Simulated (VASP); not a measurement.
A run of VASP 6.6.1:

INCAR

```
ALGO = Normal ; EDIFF = 1E-7
ENCUT = 520 ; GGA = PE
ISIF = 2 ; ISMEAR = 0
ISPIN = 2 ; LASPH = True
LCHARG = False ; LORBIT = 11
LREAL = Auto ; LWAVE = False
MAGMOM = 0 0 0 0 0 0 0 0 0 0 0 0 0 0 0 0 0.01 0.04 0 0 0.01 0 0 0 0 0.05 0.46 0.18 0.03 0.04 0 0 0 ; NBANDS = 164
NELM = 150 ; NUPDOWN = 1.0
PREC = Accurate ; SIGMA = 0.01
```

Contents of KPOINTS:

```
Automatic mesh
0
Gamma
  1 1 1
  0.25 0.25 0.25
```

Contents of POSCAR:

```
Ga15H2N16
1.0
    6.4372426918      0.0000000000      0.0000000000
   -3.2186213459      5.5748157015      0.0000000000
    0.0000000000      0.0000000000     10.4870679887
Ga N H
15 16 2
Direct
    0.3342927364      0.1631865852      0.2474250387
    0.1678846894      0.3385579811      0.5000857606
    0.3335076015      0.1651596844      0.7485287046
    0.1659716194      0.3342776524      0.9991143714
    0.3347379355      0.6643197055      0.2496398860
    0.1603362234      0.8278414418      0.5002889812
    0.3358947818      0.6669892064      0.7500688479
    0.1654494077      0.8331500566      1.0001978480
    0.8343789920      0.1627129498      0.2467121508
    0.8363619347      0.1644527605      0.7480878392
    0.6659440998      0.3341277227      0.9988533230
    0.8331897294      0.6596227233      0.2540330818
    0.6652900291      0.8248934280      0.5000410951
    0.8371624738      0.6687402128      0.7484084708
    0.6653036924      0.8320658022      0.9997149956
    0.3217567149      0.1635438711      0.4358130201
    0.1678871974      0.3311663678      0.1875268317
    0.3321394103      0.1666356764      0.9388113316
    0.1690414184      0.3339799387      0.6881830517
    0.3336134965      0.6683601232      0.4384381243
    0.1665806256      0.8293281330      0.1885798212
    0.3328490424      0.6668737800      0.9385213580
    0.1695112449      0.8335970347      0.6893074651
    0.8401886733      0.1606863564      0.4356373701
    0.6673823740      0.3295286765      0.1879668442
    0.8322867571      0.1656100910      0.9386010522
    0.6699292520      0.3343264834      0.7033934076
    0.8361787995      0.6731043130      0.4383663950
    0.6677715852      0.8291413001      0.1882327299
    0.8336167255      0.6677971525      0.9387574676
    0.6679301232      0.8327977751      0.6886114748
    0.4977434034      0.2726700906      0.4664415794
    0.7644331258      0.2594951729      0.4667480074
```

Potentials or basis: VASP PAW PBE potentials, release 64 (Ga_d, N, H).

Run with:

```console
$ cat potpaw_PBE.64/Ga_d/POTCAR potpaw_PBE.64/N/POTCAR potpaw_PBE.64/H/POTCAR > POTCAR
$ mpirun -np 1 vasp_std > vasp.out
```

Hardware: 1 thread of Intel(R) Xeon(R) Platinum 8259CL CPU @ 2.50GHz (Skylake/Cascade Lake), on a shared host.

Task: How long does it take, and how much memory?

Result: Wall time 47 min on 1 thread of Intel(R) Xeon(R) Platinum 8259CL CPU @ 2.50GHz (Skylake/Cascade Lake), on a shared host, peak memory 0.86 GiB. Counts: scf iterations 23, k points 6.
